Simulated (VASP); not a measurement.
## AlAg: single point with PBE

The system is AlAg, a slab with vacuum.

```
Al Ag
1.0
     2.92639    0.00000    0.00000
    -1.46319    2.53433    0.00000
     0.00000    0.00000   26.06901
Al Ag
3 3
Cartesian
  0.0000 0.0000 7.5000
  0.0000 0.0000 11.9276
  0.0000 0.0000 16.3552
  1.4632 0.8448 9.7138
  1.4632 0.8448 14.1414
  1.4632 0.8448 18.5690
```

- Program: VASP 6.6.1
- Task: single point
- Functional: PBE
- Potentials or basis: VASP PAW PBE potentials, release 64 (Al, Ag)
- Cutoff: 400 eV
- k mesh: 10 × 10 × 1
- Occupations: fermi-dirac, width 0.05 eV
- Spin: no spin polarisation

```json
{
  "Largest force": "0.454 eV/Å",
  "Band gap on the k mesh": "zero (bands 21 and 22 overlap by 1.49 eV)"
}
```

Forces in eV/Å, atoms in the order of the input:
```
Al   0.000  0.000 -0.454
Al   0.000  0.000  0.045
Al   0.000  0.000  0.237
Ag   0.000  0.000  0.322
Ag   0.000  0.000 -0.074
Ag   0.000  0.000 -0.075
```

Levels at points of the mesh, in eV from the Fermi level:
| k point | band 18 | band 19 | band 20 | band 21 | band 22 | band 23 | band 24 | band 25 |
| --- | --- | --- | --- | --- | --- | --- | --- | --- |
| (0.00, 0.00, 0.00) | -4.33 | -3.88 | -3.88 | -2.63 | -1.20 | 1.83 | 3.28 | 4.32 |
| (0.50, 0.00, 0.00) | -2.87 | -2.21 | -1.81 | -1.38 | -0.26 | 1.42 | 1.68 | 2.38 |

Wall time 3.3 min on 1 thread of Intel Xeon 8259CL, on a shared host, peak memory 0.26 GiB.
